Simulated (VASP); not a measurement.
# NaLuH3 (Pm-3m) in VASP: single point with r2SCAN+U

Aim: the single point of NaLuH3 with r2SCAN+U.

Program: VASP 6.6.1. These are calculated values, not measurements. Logs are shortened: lines on timing, memory, paths and dates and some standing lists are left out, and cuts for length are marked.

### Step 1. The cell of the first run

Symmetry: Pm-3m, No. 221, cubic system. Conventional cell: a = 3.570 Å, b = 3.570 Å, c = 3.570 Å, α = 90.00°, β = 90.00°, γ = 90.00°. Na (site symmetry m-3m) has 12 H at 2.52 Å and 8 Lu at 3.09 Å within 3.3 Å. Lu (site symmetry m-3m) has 6 H at 1.79 Å within 2.4 Å. Within 2.4 Å of H (site symmetry 4/mmm) lie 2 Lu at 1.79 Å.

### Step 2. Single point, r2SCAN+U

The input, POSCAR:

```
NaLuH3
1.0
    3.5704780000      0.0000000000      0.0000000000
    0.0000000000      3.5704780000      0.0000000000
    0.0000000000      0.0000000000      3.5704780000
Na Lu H
1 1 3
Direct
    0.5000000000      0.5000000000      0.5000000000
    0.0000000000      0.0000000000      0.0000000000
    0.0000000000      0.0000000000      0.5000000000
    0.5000000000      0.0000000000      0.0000000000
    0.0000000000      0.5000000000      0.0000000000
```

The input, INCAR.step1:

```
PREC = Accurate ; ENCUT = 660
ISMEAR = -1 ; SIGMA = 0.1
LREAL = F ; LASPH = T
NELM = 200 ; LDAU = T
LDAUTYPE = 2 ; LDAUL = -1 3 -1
LDAUU = 0 4.13 0 ; LDAUJ = 0 0 0
NBANDS = 26 ; GGA = PE
ALGO = Normal ; EDIFF = 1E-5
LWAVE = T ; LCHARG = F
GGA_COMPAT = F
```

The input, INCAR.step2:

```
PREC = Accurate ; ENCUT = 660
EDIFF = 1E-6 ; ISMEAR = -1
SIGMA = 0.1 ; LREAL = F
LASPH = T ; NELM = 200
ALGO = Normal ; ISIF = 2
LWAVE = F ; LCHARG = T
LDAU = T ; LDAUTYPE = 2
LDAUL = -1 3 -1 ; LDAUU = 0 4.13 0
LDAUJ = 0 0 0 ; LDAUPRINT = 1
METAGGA = R2SCAN ; LMIXTAU = T
LELF = T ; LVHAR = T
NBANDS = 26 ; ISTART = 1
GGA_COMPAT = F
```

The input, KPOINTS:

```
regular mesh
0
Gamma
  9 9 9
```

Potentials or basis: VASP PAW PBE potentials, release 64 (Na_pv, Lu, H).

On the command line:

```console
> cat potpaw_PBE.64/Na_pv/POTCAR potpaw_PBE.64/Lu/POTCAR potpaw_PBE.64/H/POTCAR > POTCAR
> cp INCAR.step1 INCAR
> mpirun -np 1 vasp_std > vasp.out
> cp INCAR.step2 INCAR
> mpirun -np 1 vasp_std > vasp.out
```

OUTCAR:

```text
PREC = Accurate
   ENCUT = 660
   EDIFF = 1E-6
   ISMEAR = -1
   LREAL = F
   LASPH = T
   NELM = 200
   ISIF = 2
   METAGGA = R2SCAN
   ISTART = 1

 ion  position               nearest neighbor table
   1  0.500  0.500  0.500-   2 3.09   2 3.09   2 3.09   2 3.09   2 3.09   2 3.09   2 3.09   2 3.09

   2  0.000  0.000  0.000-   3 1.79   4 1.79   5 1.79   3 1.79   5 1.79   4 1.79   1 3.09   1 3.09
                             1 3.09   1 3.09   1 3.09   1 3.09   1 3.09   1 3.09
   3  0.000  0.000  0.500-   2 1.79   2 1.79
   4  0.500  0.000  0.000-   2 1.79   2 1.79
   5  0.000  0.500  0.000-   2 1.79   2 1.79

  LATTYP: Found a simple cubic cell.
 ALAT       =     3.5704780000

  Lattice vectors:

 A1 = (   3.5704780000,   0.0000000000,   0.0000000000)
 A2 = (   0.0000000000,   3.5704780000,   0.0000000000)
 A3 = (   0.0000000000,   0.0000000000,   3.5704780000)

Analysis of symmetry for initial positions (statically):
=====================================================================
 Subroutine PRICEL returns:
 Original cell was already a primitive cell.

 Routine SETGRP: Setting up the symmetry group for a
 simple cubic supercell.

 Subroutine GETGRP returns: Found 48 space group operations
 (whereof 48 operations were pure point group operations)
 out of a pool of 48 trial point group operations.

The static configuration has the point symmetry O_h .

Analysis of symmetry for dynamics (positions and initial velocities):
=====================================================================
 Subroutine PRICEL returns:
[... 187 lines left out ...]
  o =  0.9975  v =  0.0000  0.0000  0.0000  0.0000  0.0000  0.0000  0.0000 -0.6124  0.0000  0.7906 -0.0000  0.0000  0.0000  0.0000      0.0000  0.0000  0.0000  0.0000  0.0000  0.0000  0.0000  0.0000  0.0000  0.0000  0.0000  0.0000  0.0000  0.0000
  o =  0.9975  v = -0.6124  0.0000  0.7906 -0.0000  0.0000  0.0000  0.0000  0.0000  0.0000  0.0000  0.0000  0.0000  0.0000  0.0000      0.0000  0.0000  0.0000  0.0000  0.0000  0.0000  0.0000  0.0000  0.0000  0.0000  0.0000  0.0000  0.0000  0.0000
  o =  0.9978  v =  0.0000  0.0000  0.0000  0.0000  0.0000  0.0000  0.0000  0.0000 -1.0000 -0.0000  0.0000 -0.0000  0.0000 -0.0000      0.0000  0.0000  0.0000  0.0000  0.0000  0.0000  0.0000  0.0000  0.0000  0.0000  0.0000  0.0000  0.0000  0.0000
  o =  0.9978  v =  0.0000 -1.0000 -0.0000  0.0000 -0.0000  0.0000 -0.0000  0.0000  0.0000  0.0000  0.0000  0.0000  0.0000  0.0000      0.0000  0.0000  0.0000  0.0000  0.0000  0.0000  0.0000  0.0000  0.0000  0.0000  0.0000  0.0000  0.0000  0.0000
  o =  1.0265  v =  0.0000  0.0000  0.0000  0.0000  0.0000  0.0000  0.0000  0.0000  0.0000  0.0000  0.9893 -0.0893 -0.0000  0.1153      0.0000  0.0000  0.0000  0.0000  0.0000  0.0000  0.0000  0.0000  0.0000  0.0000  0.0000  0.0000  0.0000  0.0000
  o =  1.0265  v =  0.0000  0.0000  0.0000  0.9893 -0.0893 -0.0000  0.1153  0.0000  0.0000  0.0000  0.0000  0.0000  0.0000  0.0000      0.0000  0.0000  0.0000  0.0000  0.0000  0.0000  0.0000  0.0000  0.0000  0.0000  0.0000  0.0000  0.0000  0.0000
  o =  1.0265  v =  0.0000 -0.0000 -0.0000  0.1458  0.6058 -0.0000 -0.7821  0.0000  0.0000  0.0000  0.0000  0.0000  0.0000  0.0000      0.0000  0.0000  0.0000  0.0000  0.0000  0.0000  0.0000  0.0000  0.0000  0.0000  0.0000  0.0000  0.0000  0.0000
  o =  1.0265  v =  0.0000  0.0000  0.0000  0.0000  0.0000  0.0000  0.0000  0.0000 -0.0000 -0.0000  0.1458  0.6058 -0.0000 -0.7821      0.0000  0.0000  0.0000  0.0000  0.0000  0.0000  0.0000  0.0000  0.0000  0.0000  0.0000  0.0000  0.0000  0.0000
  o =  1.0265  v = -0.7906  0.0000 -0.6124  0.0000 -0.0000 -0.0000 -0.0000  0.0000  0.0000  0.0000  0.0000  0.0000  0.0000  0.0000      0.0000  0.0000  0.0000  0.0000  0.0000  0.0000  0.0000  0.0000  0.0000  0.0000  0.0000  0.0000  0.0000  0.0000
  o =  1.0265  v =  0.0000  0.0000  0.0000  0.0000  0.0000  0.0000  0.0000 -0.7906  0.0000 -0.6124  0.0000 -0.0000 -0.0000 -0.0000      0.0000  0.0000  0.0000  0.0000  0.0000  0.0000  0.0000  0.0000  0.0000  0.0000  0.0000  0.0000  0.0000  0.0000

 number of electron      34.9999985 magnetization

 Free energy of the ion-electron system (eV)
  ---------------------------------------------------
  ext. energy  EPLUGINS =         0.00000000
  ---------------------------------------------------
  free energy    TOTEN  =       -51.60177292 eV

  energy without entropy =      -51.57802796  energy(sigma->0) =      -51.58990044

 E-fermi :   3.3058     XC(G=0): -11.4485

 val. band max:        3.2559648167   @ k =   0.4444   0.4444   0.3333
 cond. band min:       3.6327807667   @ k =   0.3333   0.3333   0.3333
 fundamental gap:      0.3768159499
 Fermi energy:         3.3058375134

 k-point     1 :       0.0000    0.0000    0.0000
  band No.  band energies     occupation
      1     -53.7831      2.00000
      2     -23.9300      2.00000
      3     -23.9300      2.00000
      4     -23.9300      2.00000
      5     -22.4816      2.00000
      6     -22.4816      2.00000
[... 685 lines left out ...]
     25      14.0544      0.00000
     26      15.0522      0.00000

 [... further k-points ...]

------------------------ aborting loop because EDIFF is reached ----------------------------------------

  FORCE on cell =-STRESS in cart. coord.  units (eV):
  Direction    XX          YY          ZZ          XY          YZ          ZX
  --------------------------------------------------------------------------------------
  -------------------------------------------------------------------------------------
  Total       11.2707081     11.2707081     11.2707081     -0.0000000     -0.0000000      0.0000000
  in kB      396.7187266    396.7187266    396.7187266     -0.0000000     -0.0000000      0.0000000
  external PRESSURE =     396.7187266 kB  Pullay stress =       0.0000000 kB

 VOLUME and BASIS-vectors are now :
 -----------------------------------------------------------------------------
  energy-cutoff  :      660.00
  volume of cell :       45.52
      direct lattice vectors                 reciprocal lattice vectors
     3.570478000  0.000000000  0.000000000     0.280074545  0.000000000  0.000000000
     0.000000000  3.570478000  0.000000000     0.000000000  0.280074545  0.000000000
     0.000000000  0.000000000  3.570478000     0.000000000  0.000000000  0.280074545

 POSITION                                       TOTAL-FORCE (eV/Angst)
 -----------------------------------------------------------------------------------
      1.78524      1.78524      1.78524         0.000000      0.000000      0.000000
      0.00000      0.00000      0.00000         0.000000      0.000000      0.000000
      0.00000      0.00000      1.78524         0.000000      0.000000      0.000000
      1.78524      0.00000      0.00000         0.000000      0.000000      0.000000
      0.00000      1.78524      0.00000         0.000000      0.000000      0.000000
 -----------------------------------------------------------------------------------
    total drift:                                0.000000      0.000000     -0.000000

  FREE ENERGIE OF THE ION-ELECTRON SYSTEM (eV)
  ---------------------------------------------------
  free  energy   TOTEN  =       -51.6017729181 eV

  energy  without entropy=      -51.5780279600  energy(sigma->0) =      -51.58990044
```

OSZICAR.step1:

```text
N       E                     dE             d eps       ncg     rms          rms(c)
DAV:   1     0.233760418229E+03    0.23376E+03   -0.16873E+04  2398   0.510E+03
DAV:   2     0.814949177813E+01   -0.22561E+03   -0.21572E+03  1876   0.580E+02
DAV:   3    -0.158130869476E+02   -0.23963E+02   -0.23670E+02  1986   0.135E+02
DAV:   4    -0.169164714504E+02   -0.11034E+01   -0.10974E+01  2506   0.258E+01
DAV:   5    -0.169409299895E+02   -0.24459E-01   -0.24440E-01  2358   0.342E+00    0.102E+01
DAV:   6    -0.154926625679E+02    0.14483E+01   -0.10207E+00  3290   0.356E+01    0.535E+00
DAV:   7    -0.149949906916E+02    0.49767E+00   -0.13734E+00  2514   0.879E+00    0.528E-01
DAV:   8    -0.150034124040E+02   -0.84217E-02   -0.87682E-02  2152   0.213E+00    0.408E-01
DAV:   9    -0.150046804193E+02   -0.12680E-02   -0.51233E-03  2598   0.626E-01    0.164E-01
DAV:  10    -0.150043557017E+02    0.32472E-03   -0.99621E-04  2308   0.294E-01    0.332E-02
DAV:  11    -0.150043503877E+02    0.53140E-05   -0.65209E-05  2284   0.762E-02
   1 F= -.15004350E+02 E0= -.14992157E+02  d E =-.243858E-01
```

Run time: 3.3 min. Hardware: 1 thread of Intel Xeon (Emerald Rapids), shared host; peak memory 0.22 GiB.

What came out:

| Quantity | Value |
| --- | --- |
| Free energy | -51.6018 eV |
| Pressure | 39.7 GPa |
| Band gap on the k mesh | zero (an odd number of electrons rules out a gap without spin polarisation) |

Levels at points of the mesh, in eV from the Fermi level:
| k point | band 15 | band 16 | band 17 | band 18 | band 19 | band 20 |
| --- | --- | --- | --- | --- | --- | --- |
| (0.00, 0.00, 0.00) | -6.45 | -6.37 | -6.37 | 5.23 | 5.23 | 5.23 |

Eigenvalues of the final occupation matrices:
| site | spin | trace | eigenvalues |
| --- | --- | --- | --- |
| site 2 f | 1 | 7.07 | 1.00 1.00 1.00 1.00 1.03 1.03 1.03 |
| site 2 f | 2 | 7.07 | 1.00 1.00 1.00 1.00 1.03 1.03 1.03 |

Caveat: the cell stands under pressure; the PAW data sets were made with another functional, which shifts forces and pressure a little; spin-orbit coupling is left out, which moves the levels of the heavy elements; an odd number of electrons without spin polarisation forces a metal; a magnetic or distorted state may lie lower; U without spin polarisation on a metal has little footing; the U is typed as a test and isn't derived for this compound.

The gap in the log of VASP goes by the Fermi energy; the results here count the filled bands.